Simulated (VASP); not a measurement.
# P: relaxation of cell and atoms with PBE

Crystal: P.

```xyz
1
Lattice="-1.3049 1.3049 1.3049 1.3049 -1.3049 1.3049 1.3049 1.3049 -1.3049" Properties=species:S:1:pos:R:3 pbc="T T T"
P     0.0000    0.0000    0.0000
```

This isn't the form of P at room conditions, which is orthorhombic.

```
Program                : VASP 6.6.1
Task                   : relaxation of cell and atoms
Functional             : PBE
Potentials or basis    : VASP PAW PBE potentials, release 64 (P)
Cutoff                 : 600 eV
k mesh                 : 20 × 20 × 20
Occupations            : fermi-dirac, width 0.08 eV
Spin                   : no spin polarisation
Target pressure        : 120 GPa
Dipole correction      : no
Further INCAR settings : ALGO = Normal; EDIFF = 1e-06; IBRION = 2; EDIFFG = -0.005; NSW = 60; ISIF = 3
```

| Quantity | Value |
| --- | --- |
| Relaxed volume | 8.83 Å³/atom |
| Relaxed cell | a = 2.255 Å, b = 2.255 Å, c = 2.255 Å, α = 109.47°, β = 109.47°, γ = 109.47° |
| Space group after relaxing (to 0.1 Å) | Im-3m (No. 229) |
| Energy change on relaxing (the run minimises the enthalpy) | +40.4 meV/atom |
| Ionic steps | 3 |
| Pressure after relaxing | 120.0 GPa |
| Band gap on the k mesh | zero (an odd number of electrons rules out a gap without spin polarisation) |

The path:
```tsv
step	energy change (eV)	largest force (eV/Å)	pressure (GPa)	volume (Å³)
1	0.0000	0.0000	116.80	8.89
2	0.1745	0.0000	130.33	8.66
3	0.0404	0.0000	119.97	8.83
```

Final structure:
```
P
1.0
    -1.30219    1.30219    1.30219
     1.30219   -1.30219    1.30219
     1.30219    1.30219   -1.30219
P
1
Direct
  0.00000 0.00000 0.00000
```

Levels at points of the mesh, in eV from the Fermi level:
| k point | band 1 | band 2 | band 3 | band 4 | band 5 | band 6 |
| --- | --- | --- | --- | --- | --- | --- |
| (0.00, 0.00, 0.00) | -22.59 | 13.27 | 13.27 | 13.27 | 13.33 | 13.33 |
| (0.50, 0.00, 0.00) | -12.44 | -12.08 | 4.64 | 6.52 | 8.25 | 10.80 |
| (0.50, 0.50, 0.50) | -3.92 | -3.92 | -3.92 | -0.67 | -0.67 | 0.71 |

It took 18 s on 1 thread of Oxide Virtual Turin-like Processor, with other jobs on the host, peak memory 0.09 GiB.

Caveat: the cell is relaxed towards a set pressure, so the run minimises the enthalpy, not the energy; an odd number of electrons without spin polarisation forces a metal; a magnetic or distorted state may lie lower.
